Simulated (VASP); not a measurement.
**Ni: relaxation of cell and atoms with RPBE**

The system is Ni.

```
CELL_PARAMETERS angstrom
2.27759 0.00000 0.00000
0.00000 2.27759 0.00000
0.00000 0.00000 2.27759
ATOMIC_POSITIONS crystal
Ni 0.00000 0.00000 0.00000
```

This isn't the form of Ni at room conditions, which is fcc.

```json
{
 "Program": "VASP 6.6.1",
 "Task": "relaxation of cell and atoms",
 "Functional": "RPBE",
 "Potentials or basis": "VASP PAW PBE potentials, release 64 (Ni)",
 "Cutoff": "600 eV",
 "k mesh": "14 × 14 × 14",
 "Occupations": "fermi-dirac, width 0.1 eV",
 "Spin": "no spin polarisation",
 "Dipole correction": "no",
 "Further INCAR settings": "ALGO = Normal; EDIFF = 1e-07; IBRION = 2; EDIFFG = -0.01; NSW = 80; ISIF = 3"
}
```

```yaml
Relaxed_volume: 13.01 Å³/atom
Relaxed_cell: a = 2.352 Å, b = 2.352 Å, c = 2.352 Å, α = 90.00°, β = 90.00°, γ = 90.00°
Space_group_after_relaxing_to_0.1_Å: Pm-3m (No. 221)
Energy_gained_by_relaxing: 52.7 meV/atom
Ionic_steps: 3
Pressure_after_relaxing: 0.0 GPa
Band_gap_on_the_k_mesh: zero (bands 5 and 6 overlap by 1.22 eV)
```

Step by step:
| step | energy change (eV) | largest force (eV/Å) | pressure (GPa) | volume (Å³) |
| --- | --- | --- | --- | --- |
| 1 | 0.0000 | 0.0000 | 15.58 | 11.81 |
| 2 | -0.0318 | 0.0000 | -7.10 | 13.89 |
| 3 | -0.0527 | 0.0000 | -0.02 | 13.01 |

Final structure:
```yaml
crystal:
  lattice:
    - [2.35193, 0.00000, 0.00000]
    - [0.00000, 2.35193, 0.00000]
    - [0.00000, 0.00000, 2.35193]
  atoms:
    - { symbol: Ni, position: [0.00000, 0.00000, 0.00000] }
```

Levels at points of the mesh, in eV from the Fermi level:
| k point | band 1 | band 2 | band 3 | band 4 | band 5 | band 6 | band 7 | band 8 | band 9 |
| --- | --- | --- | --- | --- | --- | --- | --- | --- | --- |
| (0.00, 0.00, 0.00) | -7.69 | -3.12 | -3.12 | 0.04 | 0.04 | 0.04 | 19.17 | 19.17 | 19.17 |
| (0.50, 0.00, 0.00) | -3.57 | -2.71 | -0.96 | -0.96 | -0.89 | 0.12 | 3.71 | 24.17 | 26.32 |
| (0.50, 0.50, 0.00) | -3.69 | -2.40 | -0.76 | -0.76 | 0.71 | 5.21 | 5.21 | 11.07 | 11.17 |
| (0.50, 0.50, 0.50) | -2.78 | -2.78 | -2.78 | 0.77 | 0.77 | 11.63 | 11.63 | 11.63 | 13.71 |

Run time: 33 s on 1 thread of Intel Xeon 8259CL (shared host), peak memory 0.14 GiB.

Caveat: the PAW data sets were made with another functional, which shifts forces and pressure a little; the run has no spin polarisation. Spin polarisation is off, so any magnetic state and its effect on volume and gap are missing.
